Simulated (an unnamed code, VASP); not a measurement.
# Two plane-wave programs on Al3Si2I

```
Al Si I
1.0
     4.55214    0.00000    0.00000
     0.00000    4.55214    0.00000
     0.00000    0.00000    6.42790
Al Si I
3 2 1
Direct
  0.50000 0.50000 0.00000
  0.00000 0.00000 0.00000
  0.50000 0.50000 0.50000
  0.00000 0.50000 0.18380
  0.50000 0.00000 0.81620
  0.00000 0.00000 0.50000
```

Change from the starting cell: species swapped into the Li3MnAs2 type (P-4m2, No. 115).

Alike in both runs: functional PBE; k mesh 3 × 3 × 2; occupations gaussian, width 0.15 eV; no spin polarisation.

The unnamed code relaxed the structure, and its values are those at the end. VASP's run is a single point on that final structure, the one shown.

```csv
,VASP,unnamed code
version,VASP 6.6.1,unnamed code
potentials or method,"VASP PAW PBE potentials, release 64 (Al, Si, I)","scalar-relativistic, plane waves, PAW"
plane-wave cutoff (eV),500,420
valence electrons in the cell,24,34
```

The unnamed code gave:

* gap on the k mesh at the Fermi level (eV): none
* pressure (GPa): 0.2
* rms of the force components (eV/Å): 0.010

Task: Estimate VASP's values.

Result: gap on the k mesh at the Fermi level (eV): none; pressure (GPa): 0.1; rms of the force components (eV/Å): 0.010.

A gap of «none» marks a metal or a gap that the smearing closes. The functional is the same, so the differences come from potentials, cutoffs and numerics. VASP's potentials hold 24 valence electrons a cell and the unnamed code's 34, so a difference there can come from the potentials and not from the codes.

The k mesh is coarse, so the values compare programs but aren't converged. Neither program's run includes spin-orbit coupling.

How long it took:

|  | unnamed code | VASP |
| --- | --- | --- |
| wall time | 12 s | not given |
| run on | 1 thread | 1 core |
| processor | Arm Neoverse V2 | Intel Xeon 8259CL |
| launch command | `dft run input.yaml --threads 1 --pin off --max-ram 2560MiB --backend cpu --events-out ev --progress --plain --runs-dir out` | `mpirun -np 1 vasp_std > vasp.out` |

Each time is that of a single run on a shared host, so it is rough. The unnamed code's time covers its whole relaxation, of 6 steps. The unnamed code was a development build. These times show the scale of the cost.
